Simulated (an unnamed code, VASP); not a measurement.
BN: VASP beside the unnamed code

```
B N
1.0
     1.25012    0.72176    3.25333
    -1.25012    0.72176    3.25333
     0.00000   -1.44352    3.25333
B N
1 1
Direct
  0.99969 0.99969 0.99969
  0.33274 0.33274 0.33274
```

Alike in both runs: task single point; functional LDA; k mesh 12 × 12 × 12; no spin polarisation.

```csv
,VASP,unnamed code
version,VASP 6.6.1,unnamed code
potentials or method,"VASP PAW LDA potentials, release 64 (B, N)","plane waves, PAW"
plane-wave cutoff (eV),520,420
occupations,"gaussian, width 0.01 eV",fixed
valence electrons in the cell,8,8
```

VASP gave:

```
gap on the k mesh at the Fermi level (eV)                     : 4.02
pressure (GPa)                                                : -3.1
traceless stress, the component that is largest in VASP (GPa) : 2.70
rms of the force components (eV/Å)                            : 0.006
```

**Question.** Estimate the unnamed code's values.

**Answer.** gap on the k mesh at the Fermi level (eV): 4.04; pressure (GPa): -3.6; traceless stress, the component that is largest in VASP (GPa): 3.31; rms of the force components (eV/Å): 0.005.

LDA's correlation is that of Perdew and Zunger in VASP and of Perdew and Wang (1992) in the unnamed code. Atom by atom the forces differ by 0.000 eV/Å (rms over components).

Cost of the runs:

- unnamed code: 1.8 s of wall time on 2 threads of an Arm Neoverse V2, started by `dft run input.yaml --threads 2 --pin off --max-ram 2211MiB --backend cpu --events-out ev --progress --plain --runs-dir out`.

Each time is that of a single run on a host shared with other jobs, which can slow it. A run may also have computed things that aren't shown. The unnamed code was a development build. These times show the scale of the cost.
